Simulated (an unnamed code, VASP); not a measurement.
## YCuBP in VASP and in the unnamed code

```xyz
4
Lattice="3.7468 0.0000 0.0000 0.0000 3.7468 0.0000 0.0000 0.0000 5.2544" Properties=species:S:1:pos:R:3 pbc="T T T"
Y     0.0000    0.0000    2.6272
Cu    0.0000    0.0000    0.0000
B     1.8734    1.8734    0.0000
P     1.8734    1.8734    2.6272
```

Alike in both runs: functional PBE; k mesh 12 × 12 × 10; occupations gaussian, width 0.1 eV; no spin polarisation.

The unnamed code relaxed the structure, and its values are those at the end. VASP's run is a single point on that final structure, the one shown.

|  | VASP | unnamed code |
| --- | --- | --- |
| version | VASP 6.6.1 | unnamed code |
| potentials or method | VASP PAW PBE potentials, release 64 (Y_sv, Cu, B, P) | scalar-relativistic, plane waves, PAW |
| plane-wave cutoff (eV) | 520 | 420 |
| valence electrons in the cell | 30 | 38 |

```csv
,VASP,unnamed code,unnamed code less VASP
gap on the k mesh at the Fermi level (eV),none,none,-
pressure (GPa),0.0,0.0,-0.04
```

A gap of «none» marks a metal or a gap that the smearing closes. VASP's potentials hold 30 valence electrons a cell and the unnamed code's 38, so a difference there can come from the potentials and not from the codes.

How long it took:

|  | VASP | unnamed code |
| --- | --- | --- |
| wall time | not given | 95 s |
| run on | 1 core | 1 thread |
| processor | virtual AMD Turin | Arm Neoverse V1 |
| launch command | `mpirun -np 1 vasp_std > vasp.out` | `dft run input.yaml --threads 1 --pin off --max-ram 2048MiB --backend cpu --events-out ev --progress --plain --runs-dir out` |

Each time is that of a single run on a shared host, so it is rough. The unnamed code's time covers its whole relaxation, of 5 steps. The unnamed code was a development build.
